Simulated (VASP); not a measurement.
Write the native input for VASP 6.6.1 that does the following.

| Item | Value |
| --- | --- |
| Task | single point |
| Functional | PBE |
| Dispersion | D3(BJ) |
| Potentials or basis | VASP PAW PBE potentials, release 64 (H, Cl, F) |
| Cutoff | 520 eV |
| k mesh | 12 × 12 × 6 |
| Occupations | gaussian, width 0.02 eV |
| Spin | no spin polarisation |
| Dipole correction | no |
| Further INCAR settings | ALGO = Normal; EDIFF = 1e-06; NBANDS = 19 |

The structure of HClF2 lies in POSCAR:

```
HClF2
1.0
    3.7897615681      0.0000000000      0.0000000000
   -1.8948807840      3.2820297922      0.0000000000
    0.0000000000      0.0000000000      6.0537510475
H Cl F
1 1 2
Direct
    0.0000000000      0.0000000000      0.5000000000
    0.0000000000      0.0000000000      0.0000000000
    0.0000000000      0.0000000000      0.3128112326
    0.0000000000      0.0000000000      0.6871887674
```

These files were run (other wordings do the same):

INCAR

```
SYSTEM = HClF2
PREC = Accurate ; ENCUT = 520
EDIFF = 1E-6 ; ISMEAR = 0
SIGMA = 0.02 ; LREAL = .FALSE.
LASPH = .TRUE. ; NELM = 60
ALGO = Normal ; ISIF = 2
LWAVE = .FALSE. ; LCHARG = .FALSE.
GGA = PE ; IVDW = 12
NBANDS = 19
```

KPOINTS

```
regular mesh
0
G
  12 12 6
  0 0 0
```

Potentials or basis: VASP PAW PBE potentials, release 64 (H, Cl, F).

Run with:

```console
$ cat potpaw_PBE.64/H/POTCAR potpaw_PBE.64/Cl/POTCAR potpaw_PBE.64/F/POTCAR > POTCAR
$ mpirun -np 1 vasp_std > vasp.out
```

Results of the run:

```
Pressure                   : -0.2 GPa
Largest force              : 0.081 eV/Å
Band gap on the k mesh     : 1.20 eV
Dispersion energy per atom : -0.046 eV
```

It took 32 s on 1 thread of Intel(R) Xeon(R) 6975P-C (Granite Rapids), with other jobs on the host, peak memory 0.25 GiB.
